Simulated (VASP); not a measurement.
A run of VASP 6.6.1 is set up as follows.

File INCAR:

```
SYSTEM = Ni
ALGO     = Normal         ! electronic algorithm
EDIFF    = 1E-7           ! SCF threshold, eV
ENCUT    = 520            ! plane-wave cutoff, eV
GGA      = CA             ! functional
ISIF     = 2              ! what is computed and relaxed
ISMEAR   = -1             ! smearing method
LASPH    = .TRUE.         ! aspherical terms in the spheres
LCHARG   = .FALSE.        ! write CHGCAR
LREAL    = .FALSE.        ! projectors in reciprocal space
LWAVE    = .FALSE.        ! write WAVECAR
NBANDS   = 11             ! bands
NELM     = 80             ! most SCF steps
PREC     = Accurate       ! precision mode
SIGMA    = 0.13605693000000002 ! smearing width, eV
```

File KPOINTS:

```
k-points
0
G
  14 14 14
  0 0 0
```

Contents of POSCAR:

```
Ni
1.0
    2.2627913404      0.0000000000      0.0000000000
    0.0000000000      2.2627913404      0.0000000000
    0.0000000000      0.0000000000      2.2627913404
Ni
1
Direct
    0.0000000000      0.0000000000      0.0000000000
```

Potentials or basis: VASP PAW LDA potentials, release 64 (Ni).

Command:

```sh
$ cat potpaw_LDA.64/Ni/POTCAR > POTCAR
$ mpirun -np 1 vasp_std > vasp.out
```

Problem. Estimate the pressure.

Solution. -0.7 GPa.

Problem. Predict the band gap on the k mesh.

Solution. Zero (band 5 reaches 9.07 eV, above the bottom of band 6 at 7.65 eV).

Caveat: the run has no spin polarisation. Spin polarisation is off, so any magnetic state and its effect on volume and gap are missing.

Time and hardware: the LDA single point behind this needed 18 s of wall time on one MPI rank of Intel Xeon 8259CL. The host was shared with other jobs, which can slow a run.
